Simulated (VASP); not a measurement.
# Ca (Im-3m) in VASP: further runs

The runs below take Ca through single point, with PBE.

All numbers are computed with VASP 6.6.1; they aren't measurements. Logs are shortened: lines on timing, memory, paths and dates and some standing lists are left out, and cuts for length are marked.

## 1. The cell of the first run

Symmetry: Im-3m, No. 229, cubic system. The conventional cell has a = 4.295 Å, b = 4.295 Å, c = 4.295 Å, α = 90.00°, β = 90.00°, γ = 90.00°. Within 4.9 Å of Ca (site symmetry m-3m) lie 14 Ca at 3.72 to 4.30 Å.

This isn't the form of Ca at room conditions, which is fcc.

## 2. Single point, PBE

INCAR reads:

```
SYSTEM = Ca
  PREC = Accurate
  ENCUT = 520
  EDIFF = 1E-7
  ISMEAR = -1
  SIGMA = 0.06122561905347299
  LREAL = .False.
  LASPH = .True.
  NELM = 60
  ALGO = Normal
  ISIF = 2
  LWAVE = .False.
  LCHARG = .False.
  GGA = PE
  NBANDS = 11
```

KPOINTS reads:

```
regular mesh
0
Gamma
  12 12 12
  0 0 0
```

POSCAR reads:

```
Ca
1.0
   -2.1477083533      2.1477083533      2.1477083533
    2.1477083533     -2.1477083533      2.1477083533
    2.1477083533      2.1477083533     -2.1477083533
Ca
1
Direct
    0.0000000000      0.0000000000      0.0000000000
```

Potentials or basis: VASP PAW PBE potentials, release 64 (Ca_sv).

The run is started by

```sh
$ cat potpaw_PBE.64/Ca_sv/POTCAR > POTCAR
$ mpirun -np 1 vasp_std > vasp.out
```

OUTCAR:

```text
SYSTEM = Ca
   PREC = Accurate
   ENCUT = 520
   EDIFF = 1E-7
   ISMEAR = -1
   LREAL = .False.
   LASPH = .True.
   NELM = 60
   ISIF = 2
   GGA = PE

 ion  position               nearest neighbor table
   1  0.000  0.000  0.000-

  LATTYP: Found a body centered cubic cell.
 ALAT       =     4.2954167066

  Lattice vectors:

 A1 = (  -2.1477083533,   2.1477083533,   2.1477083533)
 A2 = (   2.1477083533,  -2.1477083533,   2.1477083533)
 A3 = (   2.1477083533,   2.1477083533,  -2.1477083533)

Analysis of symmetry for initial positions (statically):
=====================================================================
 Subroutine PRICEL returns:
 Original cell was already a primitive cell.

 Routine SETGRP: Setting up the symmetry group for a
 body centered cubic supercell.

 Subroutine GETGRP returns: Found 48 space group operations
 (whereof 48 operations were pure point group operations)
 out of a pool of 48 trial point group operations.

The static configuration has the point symmetry O_h .

Analysis of symmetry for dynamics (positions and initial velocities):
=====================================================================
 Subroutine PRICEL returns:
 Original cell was already a primitive cell.

 Routine SETGRP: Setting up the symmetry group for a
 body centered cubic supercell.

 Subroutine GETGRP returns: Found 48 space group operations
 (whereof 48 operations were pure point group operations)
 out of a pool of 48 trial point group operations.

The dynamic configuration has the point symmetry O_h .

 Subroutine INISYM returns: Found 48 space group operations
 (whereof 48 operations are pure point group operations),
 and found     1 'primitive' translations

----------------------------------------------------------------------------------------

                                     Primitive cell

  volume of cell :      39.6265

  direct lattice vectors                    reciprocal lattice vectors
    -2.147708353  2.147708353  2.147708353     0.000000000  0.232806284  0.232806284
     2.147708353 -2.147708353  2.147708353     0.232806284  0.000000000  0.232806284
     2.147708353  2.147708353 -2.147708353     0.232806284  0.232806284  0.000000000

  length of vectors
     3.719939988  3.719939988  3.719939988     0.329237804  0.329237804  0.329237804

  position of ions in fractional coordinates (direct lattice)
     0.000000000  0.000000000  0.000000000

  ion indices of the primitive-cell ions
   primitive index   ion index
                 1           1

----------------------------------------------------------------------------------------

 KPOINTS: regular mesh

Automatic generation of k-mesh.
 Grid dimensions read from file:
 generate k-points for:   12   12   12

 Generating k-lattice:

  Cartesian coordinates                     Fractional coordinates (reciprocal lattice)
     0.000000000  0.019400524  0.019400524     0.083333333  0.000000000  0.000000000
     0.019400524  0.000000000  0.019400524     0.000000000  0.083333333  0.000000000
     0.019400524  0.019400524  0.000000000     0.000000000  0.000000000  0.083333333

  Length of vectors
     0.027436484  0.027436484  0.027436484

  Shift w.r.t. Gamma in fractional coordinates (k-lattice)
     0.000000000  0.000000000  0.000000000

 Subroutine IBZKPT returns following result:
 ===========================================

 Found     72 irreducible k-points:

 Following reciprocal coordinates:
            Coordinates               Weight
  0.000000  0.000000  0.000000      1.000000
  0.083333  0.000000  0.000000     12.000000
  0.166667  0.000000  0.000000     12.000000
  0.250000  0.000000  0.000000     12.000000
  0.333333  0.000000  0.000000     12.000000
  0.416667  0.000000  0.000000     12.000000
[... 16 lines left out ...]
  0.333333  0.083333  0.083333     24.000000
  0.416667  0.083333  0.083333     12.000000
 [... further k-points ...]
   k-points           NKPTS =     72   k-points in BZ     NKDIM =     72   number of bands    NBANDS=     11
   number of dos      NEDOS =    301   number of ions     NIONS =      1
   total plane-waves  NPLWV =  21952
   dimension x,y,z NGX =    28 NGY =   28 NGZ =   28
   dimension x,y,z NGXF=    56 NGYF=   56 NGZF=   56
   ions per type =               1
   NGX,Y,Z   is equivalent  to a cutoff of  12.51, 12.51, 12.51 a.u.
   NGXF,Y,Z  is equivalent  to a cutoff of  25.03, 25.03, 25.03 a.u.
 SYSTEM =  Ca
   PREC   = accura    normal or accurate (medium, high low for compatibility)
   ISTART =      0    job   : 0-new  1-cont  2-samecut
   ICHARG =      2    charge: 1-file 2-atom 10-const
   ISPIN  =      1    spin polarized calculation?
   LNONCOLLINEAR =      F non collinear calculations
   LSORBIT =      F    spin-orbit coupling
   LASPH  =      T    aspherical Exc in radial PAW
   ENCUT  =  520.0 eV  38.22 Ry    6.18 a.u.   6.92  6.92  6.92*2*pi/ulx,y,z
   NELM   =     60;   NELMIN=  2; NELMDL= -5     # of ELM steps
   EDIFF  = 0.1E-06   stopping-criterion for ELM
   LREAL  =      F    real-space projection
   EDIFFG = 0.1E-05   stopping-criterion for IOM
   NSW    =      0    number of steps for IOM
   IBRION =     -1    ionic relax: 0-MD 1-quasi-New 2-CG
   NFREE  =      0    steps in history (QN), initial steepest desc. (CG)
   ISIF   =      2    stress and relaxation
   ISYM   =      2    0-nonsym 1-usesym 2-fastsym
   POTIM  = 0.5000    time-step for ionic-motion
   TEBEG  =    0.0;   TEEND  =   0.0 temperature during run
   PSTRESS=    0.0 pullay stress
   NELECT =      10.0000    total number of electrons
   NUPDOWN=      -1.0000    fix difference up-down
   EMIN   =  10.00;   EMAX   =-10.00  energy-range for DOS
   EFERMI =   0.00;   METHOD = LEGACY
   ISMEAR =    -1;   SIGMA  =   0.06  broadening in eV -4-tet -1-fermi 0-gaus
   EFERMI_NEDOS =   21; number of points for ismear=-14 and -15
   IALGO  =     38    algorithm
   IMIX   =      4    mixing-type and parameters
     AMIX     =   0.40;   BMIX     =  1.00
     AMIX_MAG =   1.60;   BMIX_MAG =  1.00
  volume/ion in A,a.u.               =      39.63       267.41
  Fermi-wavevector in a.u.,A,eV,Ry     =   1.034537  1.954992 14.561875  1.070268
  Thomas-Fermi vector in A             =   2.168837
   LORBIT       =      0    0 simple, 1 ext, 2 COOP (PROOUT), +10 PAW based schemes
   GGA     = PE    functional components
   LHFCALC =     F    Hartree Fock is set to
   AEXX    =    0.0000 exact exchange contribution
   IVDW    =     0    specifies the selected vdW correction
   LEPSILON=     F    determine dielectric tensor
   LRPA    =     F    only Hartree local field effects (RPA)
 non-spin polarized calculation
  energy-cutoff  :      520.00
  volume of cell :       39.63
 maximum number of plane-waves:      1088
   NGX = 13   NGY = 13   NGZ = 13

 number of electron      10.0000000 magnetization

 number of electron       9.9999999 magnetization

 Free energy of the ion-electron system (eV)
  ---------------------------------------------------
  ext. energy  EPLUGINS =         0.00000000
  ---------------------------------------------------
  free energy    TOTEN  =        -1.91325671 eV

  energy without entropy =       -1.89312946  energy(sigma->0) =       -1.90319308

 E-fermi :   2.2756     XC(G=0):  -7.9300

 val. band max:        2.2620018138   @ k =   0.5000   0.5000   0.1667
 cond. band min:       2.2896101088   @ k =   0.5000   0.5000   0.0833
 fundamental gap:      0.0276082950
 Fermi energy:         2.2755533540

 k-point     1 :       0.0000    0.0000    0.0000
  band No.  band energies     occupation
      1     -39.6368      2.00000
      2     -20.5435      2.00000
      3     -20.5435      2.00000
      4     -20.5435      2.00000
      5      -1.9158      2.00000
      6       4.6567      0.00000
      7       4.6567      0.00000
      8       4.6567      0.00000
      9       5.7794      0.00000
     10       5.7794      0.00000
     11      12.7888      0.00000

 k-point     2 :       0.0833    0.0000    0.0000
  band No.  band energies     occupation
      1     -39.6354      2.00000
      2     -20.5555      2.00000
      3     -20.5474      2.00000
      4     -20.5435      2.00000
      5      -1.7832      2.00000
      6       4.5721      0.00000
      7       4.6030      0.00000
      8       4.7590      0.00000
      9       5.6798      0.00000
     10       5.7816      0.00000
     11      12.6696      0.00000

 k-point     3 :       0.1667    0.0000    0.0000
  band No.  band energies     occupation
      1     -39.6318      2.00000
      2     -20.5884      2.00000
      3     -20.5582      2.00000
      4     -20.5435      2.00000
      5      -1.3956      2.00000
      6       4.3514      0.00000
      7       4.3555      0.00000
      8       5.0578      0.00000
      9       5.5565      0.00000
     10       5.7985      0.00000
     11      11.9277      0.00000

 k-point     4 :       0.2500    0.0000    0.0000
  band No.  band energies     occupation
      1     -39.6268      2.00000
      2     -20.6328      2.00000
      3     -20.5728      2.00000
      4     -20.5435      2.00000
      5      -0.7849      2.00000
      6       3.8654      0.00000
      7       4.0880      0.00000
      8       5.5259      0.00000
      9       5.5858      0.00000
     10       5.8498      0.00000
     11      10.5779      0.00000
[... 239 lines left out ...]
 k-point    22 :       0.2500    0.0833    0.0833
  band No.  band energies     occupation
      1     -39.6209      2.00000
      2     -20.6782      2.00000
      3     -20.5875      2.00000
      4     -20.5540      2.00000
      5       0.2168      2.00000
      6       3.2403      0.00000
      7       3.6250      0.00000
      8       5.7616      0.00000
      9       5.9700      0.00000
     10       6.3586      0.00000
     11       9.1231      0.00000

 k-point    23 :       0.3333    0.0833    0.0833
  band No.  band energies     occupation
      1     -39.6177      2.00000
      2     -20.6999      2.00000
      3     -20.6030      2.00000
      4     -20.5546      2.00000
      5       1.0387      2.00000
      6       2.7142      0.00155
      7       3.4758      0.00000
      8       5.7977      0.00000
      9       6.0596      0.00000
     10       6.8755      0.00000
     11       8.1057      0.00000

 k-point    24 :       0.4167    0.0833    0.0833
  band No.  band energies     occupation
      1     -39.6165      2.00000
      2     -20.7076      2.00000
      3     -20.6089      2.00000
      4     -20.5548      2.00000
      5       1.5767      1.99998
      6       2.3151      0.68760
      7       3.4247      0.00000
      8       5.7868      0.00000
      9       6.0954      0.00000
     10       7.1174      0.00000
     11       7.7469      0.00000

 [... further k-points ...]

------------------------ aborting loop because EDIFF is reached ----------------------------------------

  FORCE on cell =-STRESS in cart. coord.  units (eV):
  Direction    XX          YY          ZZ          XY          YZ          ZX
  --------------------------------------------------------------------------------------
  -------------------------------------------------------------------------------------
  Total        0.2777398      0.2777398      0.2777398      0.0000000     -0.0000000      0.0000000
  in kB       11.2295596     11.2295596     11.2295596      0.0000000     -0.0000000      0.0000000
  external PRESSURE =      11.2295596 kB  Pullay stress =       0.0000000 kB

 VOLUME and BASIS-vectors are now :
 -----------------------------------------------------------------------------
  energy-cutoff  :      520.00
  volume of cell :       39.63
      direct lattice vectors                 reciprocal lattice vectors
    -2.147708353  2.147708353  2.147708353     0.000000000  0.232806284  0.232806284
     2.147708353 -2.147708353  2.147708353     0.232806284  0.000000000  0.232806284
     2.147708353  2.147708353 -2.147708353     0.232806284  0.232806284  0.000000000

 POSITION                                       TOTAL-FORCE (eV/Angst)
 -----------------------------------------------------------------------------------
      0.00000      0.00000      0.00000        -0.000000      0.000000      0.000000
 -----------------------------------------------------------------------------------
    total drift:                               -0.000000     -0.000000     -0.000000

  FREE ENERGIE OF THE ION-ELECTRON SYSTEM (eV)
  ---------------------------------------------------
  free  energy   TOTEN  =        -1.9132567084 eV

  energy  without entropy=       -1.8931294594  energy(sigma->0) =       -1.90319308
```

Run time: 11 s. Hardware: 1 thread of Intel Xeon 6975P-C (Granite Rapids), shared host; peak memory 0.17 GiB.

Results:

* Free energy: -1.9133 eV
* Pressure: 1.1 GPa
* Band gap on the k mesh: zero (bands 5 and 6 overlap by 0.38 eV)

## 3. Single point, PBE

This run uses another cell than the first one, of 40.47 Å³/atom.

INCAR reads:

```
  PREC = Accurate
  ENCUT = 520
  EDIFF = 1E-6
  ISMEAR = -1
  SIGMA = 0.06122561905347299
  LREAL = F
  LASPH = T
  NELM = 100
  ALGO = Normal
  ISIF = 2
  LWAVE = F
  LCHARG = F
  GGA = PE
  NBANDS = 11
```

KPOINTS reads:

```
regular mesh
0
Gamma
  12 12 12
```

POSCAR reads:

```
Ca
1.0
   -2.1628335583      2.1628335583      2.1628335583
    2.1628335583     -2.1628335583      2.1628335583
    2.1628335583      2.1628335583     -2.1628335583
Ca
1
Direct
    0.0000000000      0.0000000000      0.0000000000
```

Potentials or basis: VASP PAW PBE potentials, release 64 (Ca_sv).

The run is started by

```sh
$ cat potpaw_PBE.64/Ca_sv/POTCAR > POTCAR
$ mpirun -np 1 vasp_std > vasp.out
```

Run time: 9.7 s. Hardware: 1 thread of Intel Xeon 6975P-C (Granite Rapids), shared host; peak memory 0.17 GiB.

The run converged. Its results:

- Free energy: -1.9182 eV
- Pressure: 0.7 GPa
- Band gap on the k mesh: zero (bands 5 and 6 overlap by 0.38 eV)

Levels at points of the mesh, in eV from the Fermi level:
| k point | band 1 | band 2 | band 3 | band 4 | band 5 | band 6 | band 7 | band 8 | band 9 | band 10 |
| --- | --- | --- | --- | --- | --- | --- | --- | --- | --- | --- |
| (0.00, 0.00, 0.00) | -41.96 | -22.87 | -22.87 | -22.87 | -4.15 | 2.35 | 2.35 | 2.35 | 3.45 | 3.45 |
| (0.50, 0.00, 0.00) | -41.95 | -23.04 | -22.93 | -22.87 | -0.94 | 0.00 | 1.34 | 3.36 | 3.74 | 4.54 |
| (0.50, 0.50, 0.50) | -41.93 | -22.99 | -22.99 | -22.99 | -0.01 | -0.01 | 4.09 | 4.09 | 4.09 | 4.31 |

## 4. Single point, PBE

This run uses another cell than the first one, of 41.31 Å³/atom.

INCAR reads:

```
ALGO = Normal
EDIFF = 1E-7
ENCUT = 520
GGA = PE
ISIF = 2
ISMEAR = -1
LASPH = True
LCHARG = False
LREAL = False
LWAVE = False
NBANDS = 11
NELM = 80
PREC = Accurate
SIGMA = 0.06122561905347299
```

KPOINTS reads:

```
k-points
0
Gamma
  12 12 12
```

POSCAR reads:

```
Ca
1.0
   -2.1777501232      2.1777501232      2.1777501232
    2.1777501232     -2.1777501232      2.1777501232
    2.1777501232      2.1777501232     -2.1777501232
Ca
1
Direct
    0.0000000000      0.0000000000      0.0000000000
```

Potentials or basis: VASP PAW PBE potentials, release 64 (Ca_sv).

The run is started by

```sh
$ cat potpaw_PBE.64/Ca_sv/POTCAR > POTCAR
$ mpirun -np 1 vasp_std > vasp.out
```

OUTCAR:

```text
EDIFF = 1E-7
   ENCUT = 520
   GGA = PE
   ISIF = 2
   ISMEAR = -1
   LASPH = True
   LREAL = False
   NELM = 80
   PREC = Accurate

 ion  position               nearest neighbor table
   1  0.000  0.000  0.000-

  LATTYP: Found a body centered cubic cell.
 ALAT       =     4.3555002464

  Lattice vectors:

 A1 = (  -2.1777501232,   2.1777501232,   2.1777501232)
 A2 = (   2.1777501232,  -2.1777501232,   2.1777501232)
 A3 = (   2.1777501232,   2.1777501232,  -2.1777501232)
[... 512 lines left out ...]
     10       6.7636      0.00000
     11       7.3143      0.00000

 [... further k-points ...]

------------------------ aborting loop because EDIFF is reached ----------------------------------------

  FORCE on cell =-STRESS in cart. coord.  units (eV):
  Direction    XX          YY          ZZ          XY          YZ          ZX
  --------------------------------------------------------------------------------------
  -------------------------------------------------------------------------------------
  Total        0.0902936      0.0902936      0.0902936     -0.0000000      0.0000000     -0.0000000
  in kB        3.5017364      3.5017364      3.5017364     -0.0000000      0.0000000     -0.0000000
  external PRESSURE =       3.5017364 kB  Pullay stress =       0.0000000 kB

 VOLUME and BASIS-vectors are now :
 -----------------------------------------------------------------------------
  energy-cutoff  :      520.00
  volume of cell :       41.31
      direct lattice vectors                 reciprocal lattice vectors
    -2.177750123  2.177750123  2.177750123     0.000000000  0.229594752  0.229594752
     2.177750123 -2.177750123  2.177750123     0.229594752  0.000000000  0.229594752
     2.177750123  2.177750123 -2.177750123     0.229594752  0.229594752  0.000000000

 POSITION                                       TOTAL-FORCE (eV/Angst)
 -----------------------------------------------------------------------------------
      0.00000      0.00000      0.00000        -0.000000     -0.000000     -0.000000
 -----------------------------------------------------------------------------------
    total drift:                                0.000000     -0.000000     -0.000000

  FREE ENERGIE OF THE ION-ELECTRON SYSTEM (eV)
  ---------------------------------------------------
  free  energy   TOTEN  =        -1.9211906781 eV

  energy  without entropy=       -1.9005435581  energy(sigma->0) =       -1.91086712
```

stdout:

```text
POSCAR found type information on POSCAR Ca
 POSCAR found :  1 types and       1 ions
 scaLAPACK will be used
 LDA part: xc-table for (Slater+PW92), standard interpolation
 POSCAR, INCAR and KPOINTS ok, starting setup
 FFT: planning ... GRIDC
 FFT: planning ... GRID_SOFT
 FFT: planning ... GRID
 WAVECAR not read
 entering main loop
```

Wall time 14 s (1 thread of Intel Xeon 6975P-C (Granite Rapids), shared host); peak memory 0.17 GiB.

What came out:

- Free energy: -1.9212 eV
- Pressure: 0.4 GPa
- Band gap on the k mesh: zero (bands 5 and 6 overlap by 0.37 eV)

## 5. Overview

```tsv
cell	gap on the mesh (eV)	pressure (GPa)
a = 3.720 Å, angles 109.5°, 1 atom	none	1.1
a = 3.746 Å, angles 109.5°, 1 atom	none	0.7
a = 3.772 Å, angles 109.5°, 1 atom	none	0.4
```

Alike in all rows: task single point; level PBE; potentials or basis VASP PAW PBE potentials, release 64 (Ca_sv); no spin polarisation; k mesh 12 × 12 × 12; cutoff (eV) 520; smearing fermi-dirac 0.0612256 eV.

Total energies depend on the potentials used, so only differences within one code and one set of settings carry meaning.

The gap in the log of VASP goes by the Fermi energy; the results here count the filled bands.